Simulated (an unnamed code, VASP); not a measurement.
## YbNiPt2: VASP beside the unnamed code

```
Yb Ni Pt
1.0
     4.09626    0.00000    0.00000
     2.04813   -5.01311    0.00000
     0.00000    0.00000   -6.91869
Yb Ni Pt
2 2 4
Direct
  0.43590 0.12820 0.75000
  0.56410 0.87180 0.25000
  0.71440 0.57120 0.75000
  0.28560 0.42880 0.25000
  0.15100 0.69800 0.94600
  0.84900 0.30200 0.44600
  0.84900 0.30200 0.05400
  0.15100 0.69800 0.55400
```

Alike in both runs: task single point; functional PBEsol; k mesh 5 × 5 × 3; occupations gaussian, width 0.0386 eV; no spin polarisation.

|  | VASP | unnamed code |
| --- | --- | --- |
| version | VASP 6.6.1 | unnamed code |
| potentials or method | VASP PAW PBE potentials, release 64 (Yb, Ni, Pt) | PAW plane waves |
| plane-wave cutoff (eV) | 690 | 500 |
| valence electrons in the cell | 108 | 156 |

```tsv
	VASP	unnamed code	unnamed code less VASP
gap on the k mesh at the Fermi level (eV)	none	none	-
pressure (GPa)	-8.2	-8.0	+0.12
traceless stress, the component that is largest in VASP (GPa)	-3.45	-3.44	+0.007
rms of the force components (eV/Å)	0.059	0.056	-0.0034
```

VASP's potentials were made for PBE, not for PBEsol. Atom by atom the forces differ by 0.005 eV/Å (rms over components). A gap of «none» marks a metal or a gap that the smearing closes. VASP's potentials hold 108 valence electrons a cell and the unnamed code's 156, so a difference there can come from the potentials and not from the codes.

Spin-orbit coupling is off throughout.

How long it took:

|  | VASP | unnamed code |
| --- | --- | --- |
| wall time | not given | 29 s |
| run on | 4 cores (one MPI rank each) | 1 thread |
| processor | Intel Xeon Platinum 8375C (Ice Lake) | Intel Xeon 6975P-C (Granite Rapids) |
| launch command | `mpirun -np 4 vasp_std > vasp.out` | `dft run input.yaml --threads 1 --pin off --max-ram 2560MiB --backend cpu --events-out ev --progress --plain --runs-dir out` |

Each run was timed once on a shared host, so it is rough. A time includes anything else that the run computed. The unnamed code was a development build.
